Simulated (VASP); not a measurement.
Write the native input for VASP 6.6.1 that does the following.

```
Task                   : single point
Functional             : PBE
Dispersion             : D3(BJ)
Potentials or basis    : VASP PAW PBE potentials, release 64 (Zn, O)
Cutoff                 : 520 eV
k mesh                 : 9 × 9 × 1
Occupations            : gaussian, width 0.05 eV
Spin                   : no spin polarisation
Dipole correction      : yes
Further INCAR settings : ALGO = Normal; EDIFF = 1e-06; NBANDS = 26; NELMDL = -8
```

The structure of ZnO lies in POSCAR:

```
ZnO
1.0
    3.2718507662      0.0000000000      0.0000000000
   -1.6359253831      2.8335058809      0.0000000000
    0.0000000000      0.0000000000     17.5000000000
Zn O
2 2
Direct
    0.3333333333      0.6666666667      0.2571428571
    0.3333333333      0.6666666667      0.5257142857
    0.6666666667      0.3333333333      0.2571428571
    0.0000000000      1.0000000000      0.5257142857
```

These files were run (other wordings do the same):

INCAR

```
ALGO     = Normal         # electronic algorithm
DIPOL    = 0.5 0.5 0.391
EDIFF    = 1E-6           # SCF threshold, eV
ENCUT    = 520            # plane-wave cutoff, eV
GGA      = PE             # functional
GGA_COMPAT= F            
IDIPOL   = 3            
ISIF     = 2              # what is computed and relaxed
ISMEAR   = 0              # smearing method
IVDW     = 12             # dispersion correction
LASPH    = T              # aspherical terms in the spheres
LCHARG   = F              # write CHGCAR
LDIPOL   = T            
LREAL    = F              # projectors in reciprocal space
LWAVE    = F              # write WAVECAR
NBANDS   = 26             # bands
NELM     = 120            # most SCF steps
NELMDL   = -8           
PREC     = Accurate       # precision mode
SIGMA    = 0.05           # smearing width, eV
```

KPOINTS

```
k-points
0
Gamma
  9 9 1
```

Potentials or basis: VASP PAW PBE potentials, release 64 (Zn, O).

Launch:

```console
$ cat potpaw_PBE.64/Zn/POTCAR potpaw_PBE.64/O/POTCAR > POTCAR
$ mpirun -np 1 vasp_std > vasp.out
```

Results of the run:

| Property | Result |
| --- | --- |
| Largest force | 0.044 eV/Å |
| Band gap on the k mesh | 1.42 eV |
| Dispersion energy per atom | -0.097 eV |

Wall time 55 s on 1 thread of Intel Xeon 8481C, on a shared host, peak memory 0.29 GiB.
